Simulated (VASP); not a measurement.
# PrCo2SiC (P1) in VASP: single point with PBE

Aim: the single point of PrCo2SiC with PBE.

Program: VASP 6.6.1. These are calculated values, not measurements. Logs are shortened: lines on timing, memory, paths and dates and some standing lists are left out, and cuts for length are marked.

## 1. The cell of the first run

The typed cell holds 5 atoms: a = 5.707 Å, b = 4.235 Å, c = 5.880 Å, α = 70.50°, β = 116.47°, γ = 108.96°.

## 2. Single point, PBE

Input file POSCAR:

```
PrCo2SiC
1.0
   -1.9812480000      2.9687300000      4.4535800000
    4.2338180000      0.0374210000      0.0953970000
    2.0383350000      3.1325520000     -4.5394450000
Pr Co Si C
1 2 1 1
Direct
    0.6704050000      0.1806640000      0.3388410000
    0.7836360000      0.5075790000      0.7654500000
    0.1989290000      0.5068270000      0.2091230000
    0.9820580000      0.9933110000      0.9955690000
    0.5076010000      0.4970260000      0.4915810000
```

Input file INCAR.step1:

```
PREC = Accurate
ENCUT = 520
EDIFF = 1E-6
ISMEAR = -1
SIGMA = 0.1
LREAL = False
LASPH = True
NELM = 200
ALGO = Normal
ISIF = 2
LWAVE = False
LCHARG = True
LMAXMIX = 6
GGA = PE
NBANDS = 28
GGA_COMPAT = False
NEDOS = 2001
LORBIT = 11
```

Input file KPOINTS.step1:

```
Automatic mesh
0
Gamma
  4 5 4
  0 0.5 0
```

Input file INCAR.step2:

```
PREC = Accurate
ENCUT = 520
EDIFF = 1E-6
ISMEAR = -5
SIGMA = 0.1
LREAL = False
LASPH = True
NELM = 200
ALGO = Normal
ISIF = 2
LWAVE = False
LCHARG = False
LMAXMIX = 6
GGA = PE
LORBIT = 10
NEDOS = 2001
ICHARG = 11
GGA_COMPAT = False
```

Input file KPOINTS.step2:

```
Automatic mesh
0
Gamma
  6 8 6
```

Potentials or basis: VASP PAW PBE potentials, release 64 (Pr, Co, Si, C).

Started as:

```sh
cat potpaw_PBE.64/Pr/POTCAR potpaw_PBE.64/Co/POTCAR potpaw_PBE.64/Si/POTCAR potpaw_PBE.64/C/POTCAR > POTCAR
cp INCAR.step1 INCAR
cp KPOINTS.step1 KPOINTS
mpirun -np 1 vasp_std > vasp.out
cp INCAR.step2 INCAR
cp KPOINTS.step2 KPOINTS
mpirun -np 1 vasp_std > vasp.out
```

OUTCAR:

```text
PREC = Accurate
   ENCUT = 520
   EDIFF = 1E-6
   ISMEAR = -5
   LREAL = False
   LASPH = True
   NELM = 200
   ISIF = 2
   GGA = PE
   LORBIT = 10
   ICHARG = 11

 ion  position               nearest neighbor table
   1  0.670  0.181  0.339-   5 2.41   5 2.70   2 2.99   3 3.10   2 3.13   3 3.20   3 3.26
   2  0.784  0.508  0.765-   5 1.68   4 2.48   4 2.51   3 2.63   1 2.99   1 3.13
   3  0.199  0.507  0.209-   5 1.80   4 2.43   4 2.55   2 2.63   1 3.10   1 3.20   1 3.26
   4  0.982  0.993  0.996-   3 2.43   2 2.48   2 2.51   3 2.55
   5  0.508  0.497  0.492-   2 1.68   3 1.80   1 2.41   1 2.70

  LATTYP: Found a triclinic cell.
 ALAT       =     5.8995090632
 B/A-ratio  =     1.0343493233
 C/A-ratio  =     0.7178661643
 COS(alpha) =     0.0178702655
 COS(beta)  =     0.4035829142
 COS(gamma) =     0.5022087808

  Lattice vectors:

 A1 = (  -2.2525700000,  -3.0061510000,  -4.5489770000)
 A2 = (  -0.0570870000,  -6.1012820000,   0.0858650000)
 A3 = (  -4.2338180000,  -0.0374210000,  -0.0953970000)

Analysis of symmetry for initial positions (statically):
=====================================================================
 Subroutine PRICEL returns:
 Original cell was already a primitive cell.

 Routine SETGRP: Setting up the symmetry group for a
 triclinic supercell.

 Subroutine GETGRP returns: Found  1 space group operations
 (whereof  1 operations were pure point group operations)
 out of a pool of  2 trial point group operations.

The static configuration has the point symmetry C_1 .

Analysis of symmetry for dynamics (positions and initial velocities):
=====================================================================
 Subroutine PRICEL returns:
 Original cell was already a primitive cell.

 Routine SETGRP: Setting up the symmetry group for a
 triclinic supercell.

 Subroutine GETGRP returns: Found  1 space group operations
 (whereof  1 operations were pure point group operations)
 out of a pool of  2 trial point group operations.

The dynamic configuration has the point symmetry C_1 .

 Subroutine INISYM returns: Found  1 space group operations
 (whereof  1 operations are pure point group operations),
 and found     1 'primitive' translations

----------------------------------------------------------------------------------------

                                     Primitive cell

  volume of cell :     117.2891

  direct lattice vectors                    reciprocal lattice vectors
    -1.981248000  2.968730000  4.453580000    -0.003996167  0.165519577  0.112426333
     4.233818000  0.037421000  0.095397000     0.233844984 -0.000717217  0.104507863
     2.038335000  3.132552000 -4.539445000     0.000993703  0.162373651 -0.107795247

  length of vectors
     5.707282739  4.235057942  5.879987459     0.200130907  0.256136457  0.194899988

  position of ions in fractional coordinates (direct lattice)
     0.670405000  0.180664000  0.338841000
     0.783636000  0.507579000  0.765450000
     0.198929000  0.506827000  0.209123000
     0.982058000  0.993311000  0.995569000
     0.507601000  0.497026000  0.491581000

  ion indices of the primitive-cell ions
   primitive index   ion index
                 1           1
                 2           2
                 3           3
                 4           4
                 5           5

----------------------------------------------------------------------------------------

 KPOINTS: Automatic mesh

Automatic generation of k-mesh.
 Grid dimensions read from file:
 generate k-points for:    6    8    6

 Generating k-lattice:

  Cartesian coordinates                     Fractional coordinates (reciprocal lattice)
    -0.000666028  0.027586596  0.018737722     0.166666667 -0.000000000 -0.000000000
     0.029230623 -0.000089652  0.013063483     0.000000000  0.125000000 -0.000000000
     0.000165617  0.027062275 -0.017965874     0.000000000 -0.000000000  0.166666667

  Length of vectors
     0.033355151  0.032017057  0.032483331

  Shift w.r.t. Gamma in fractional coordinates (k-lattice)
     0.000000000  0.000000000  0.000000000

 TETIRR: Found    864 inequivalent tetrahedra from     1728

 Subroutine IBZKPT returns following result:
 ===========================================

 Found    148 irreducible k-points:

 Following reciprocal coordinates:
            Coordinates               Weight
  0.000000  0.000000  0.000000      1.000000
  0.166667 -0.000000 -0.000000      2.000000
  0.333333 -0.000000  0.000000      2.000000
  0.500000  0.000000  0.000000      1.000000
  0.000000  0.125000 -0.000000      2.000000
  0.166667  0.125000  0.000000      2.000000
[... 16 lines left out ...]
  0.000000  0.500000 -0.000000      1.000000
  0.166667  0.500000  0.000000      2.000000
 [... further k-points ...]
   k-points           NKPTS =    148   k-points in BZ     NKDIM =    148   number of bands    NBANDS=     23
   number of dos      NEDOS =   2001   number of ions     NIONS =      5
   total plane-waves  NPLWV =  64512
   dimension x,y,z NGX =    42 NGY =   32 NGZ =   48
   dimension x,y,z NGXF=    84 NGYF=   64 NGZF=   96
   ions per type =               1   2   1   1
   NGX,Y,Z   is equivalent  to a cutoff of  12.23, 12.56, 13.57 a.u.
   NGXF,Y,Z  is equivalent  to a cutoff of  24.47, 25.12, 27.14 a.u.
 SYSTEM =  unknown system
   PREC   = accura    normal or accurate (medium, high low for compatibility)
   ISTART =      0    job   : 0-new  1-cont  2-samecut
   ICHARG =     11    charge: 1-file 2-atom 10-const
   ISPIN  =      1    spin polarized calculation?
   LNONCOLLINEAR =      F non collinear calculations
   LSORBIT =      F    spin-orbit coupling
   LASPH  =      T    aspherical Exc in radial PAW
   ENCUT  =  520.0 eV  38.22 Ry    6.18 a.u.  10.61  7.87 10.93*2*pi/ulx,y,z
   NELM   =    200;   NELMIN=  2; NELMDL=  0     # of ELM steps
   EDIFF  = 0.1E-05   stopping-criterion for ELM
   LREAL  =      F    real-space projection
   EDIFFG = 0.1E-04   stopping-criterion for IOM
   NSW    =      0    number of steps for IOM
   IBRION =     -1    ionic relax: 0-MD 1-quasi-New 2-CG
   NFREE  =      0    steps in history (QN), initial steepest desc. (CG)
   ISIF   =      2    stress and relaxation
   ISYM   =      2    0-nonsym 1-usesym 2-fastsym
   POTIM  = 0.5000    time-step for ionic-motion
   TEBEG  =    0.0;   TEEND  =   0.0 temperature during run
   PSTRESS=    0.0 pullay stress
   NELECT =      39.0000    total number of electrons
   NUPDOWN=      -1.0000    fix difference up-down
   EMIN   =  10.00;   EMAX   =-10.00  energy-range for DOS
   EFERMI =   0.00;   METHOD = LEGACY
   ISMEAR =    -5;   SIGMA  =   0.10  broadening in eV -4-tet -1-fermi 0-gaus
   EFERMI_NEDOS =   21; number of points for ismear=-14 and -15
   IALGO  =     38    algorithm
   IMIX   =      4    mixing-type and parameters
     AMIX     =   0.40;   BMIX     =  1.00
     AMIX_MAG =   1.60;   BMIX_MAG =  1.00
  volume/ion in A,a.u.               =      23.46       158.30
  Fermi-wavevector in a.u.,A,eV,Ry     =   1.134168  2.143266 17.501663  1.286336
  Thomas-Fermi vector in A             =   2.270871
   LORBIT       =     10    0 simple, 1 ext, 2 COOP (PROOUT), +10 PAW based schemes
   GGA     = PE    functional components
   LHFCALC =     F    Hartree Fock is set to
   AEXX    =    0.0000 exact exchange contribution
   IVDW    =     0    specifies the selected vdW correction
   LEPSILON=     F    determine dielectric tensor
   LRPA    =     F    only Hartree local field effects (RPA)
 non-spin polarized calculation
 Fermi weights with tetrahedron method with Bloechl corrections
  energy-cutoff  :      520.00
  volume of cell :      117.29
 maximum number of plane-waves:      3175

 number of electron      38.9999999 magnetization

 Free energy of the ion-electron system (eV)
  ---------------------------------------------------
  ext. energy  EPLUGINS =         0.00000000
  ---------------------------------------------------
  free energy    TOTEN  =       -32.01840228 eV

  energy without entropy =      -32.01840228  energy(sigma->0) =      -32.01840228

 E-fermi :   3.6552     XC(G=0):  -9.0383

 val. band max:        3.6551244558   @ k =  -0.3333  -0.2500   0.3333
 cond. band min:       3.6499485775   @ k =   0.1667   0.3750   0.0000
 fundamental gap:     -0.0051758783
 Fermi energy:         3.6552283551

 k-point     1 :       0.0000    0.0000    0.0000
  band No.  band energies     occupation
      1     -32.2651      2.00000
      2     -14.3889      2.00000
      3     -14.2843      2.00000
      4     -14.2275      2.00000
      5      -6.5786      2.00000
      6      -3.8219      2.00000
[... 15 lines left out ...]
     22       3.7310      0.00000
     23       3.7635      0.00000

 k-point     2 :       0.1667   -0.0000   -0.0000
  band No.  band energies     occupation
      1     -32.2651      2.00000
      2     -14.3913      2.00000
      3     -14.2868      2.00000
      4     -14.2284      2.00000
      5      -6.5271      2.00000
      6      -3.8739      2.00000
[... 15 lines left out ...]
     22       3.7308      0.00000
     23       3.7712      0.00000

 k-point     3 :       0.3333   -0.0000    0.0000
  band No.  band energies     occupation
      1     -32.2649      2.00000
      2     -14.3964      2.00000
      3     -14.2916      2.00000
      4     -14.2300      2.00000
      5      -6.4179      2.00000
      6      -3.9857      2.00000
[... 15 lines left out ...]
     22       3.7440      0.00000
     23       3.7869      0.00000
[... 495 lines left out ...]
 k-point    23 :       0.0000    0.5000   -0.0000
  band No.  band energies     occupation
      1     -32.2543      2.00000
      2     -14.6063      2.00000
      3     -14.2691      2.00000
      4     -14.2620      2.00000
      5      -6.1892      2.00000
      6      -3.2966      2.00000
[... 15 lines left out ...]
     22       3.6956      0.00000
     23       3.7441      0.00000

 k-point    24 :       0.1667    0.5000    0.0000
  band No.  band energies     occupation
      1     -32.2543      2.00000
      2     -14.6068      2.00000
      3     -14.2692      2.00000
      4     -14.2630      2.00000
      5      -6.1647      2.00000
      6      -3.2796      2.00000
[... 15 lines left out ...]
     22       3.7043      0.00000
     23       3.7774      0.00000

 [... further k-points ...]
[... 5 lines left out ...]
  --------------------------------------------------------------------------------------
  -------------------------------------------------------------------------------------
  Total      -19.8477297    -17.8591912    -12.1387584      0.0514100      0.0328605     -1.0418543
  in kB     -271.1214810   -243.9578952   -165.8163530      0.7022645      0.4488767    -14.2318075
  external PRESSURE =    -226.9652431 kB  Pullay stress =       0.0000000 kB

 VOLUME and BASIS-vectors are now :
 -----------------------------------------------------------------------------
  energy-cutoff  :      520.00
  volume of cell :      117.29
      direct lattice vectors                 reciprocal lattice vectors
    -1.981248000  2.968730000  4.453580000    -0.003996167  0.165519577  0.112426333
     4.233818000  0.037421000  0.095397000     0.233844984 -0.000717217  0.104507863
     2.038335000  3.132552000 -4.539445000     0.000993703  0.162373651 -0.107795247

 POSITION                                       TOTAL-FORCE (eV/Angst)
 -----------------------------------------------------------------------------------
      0.12733      3.05845      1.46479        -0.603538      0.016472      0.040041
      2.15666      4.74321      0.06369        -0.001282      2.073312     -0.004778
      2.17795      1.26462     -0.01501        -0.255167     -0.157765      0.114972
      4.28910      6.07131     -0.05090         0.080739      0.090458      0.110532
      2.10064      3.06543      0.07655         0.779249     -2.022477     -0.260766
 -----------------------------------------------------------------------------------
    total drift:                                0.104674      0.053829     -0.204000

  FREE ENERGIE OF THE ION-ELECTRON SYSTEM (eV)
  ---------------------------------------------------
  free  energy   TOTEN  =       -32.0184022808 eV

  energy  without entropy=      -32.0184022808  energy(sigma->0) =      -32.01840228

 total charge

# of ion       s       p       d       f       tot
--------------------------------------------------
    1        1.955   5.339   0.488   1.760   9.543
    2        0.515   0.513   7.471   0.000   8.498
    3        0.473   0.441   7.430   0.000   8.343
    4        0.782   0.794   0.000   0.000   1.576
    5        0.942   1.427   0.000   0.000   2.368
--------------------------------------------------
tot          4.666   8.514  15.388   1.760  30.328
```

Wall time 19 min (1 thread of Intel Xeon Platinum 8259CL at 2.50GHz (Skylake/Cascade Lake), shared host); peak memory 0.63 GiB.

Results:

| Quantity | Value |
| --- | --- |
| Valence electrons inside the program's atomic spheres | Pr 9.54; Co 8.50, 8.34; Si 1.58; C 2.37 |

Caveat: spin-orbit coupling is left out, which moves the levels of the heavy elements; the run has no spin polarisation; semilocal functionals describe open f shells poorly, which spoils levels, moments and volumes. Spin polarisation is off, so any magnetic state and its effect on volume and gap are missing.
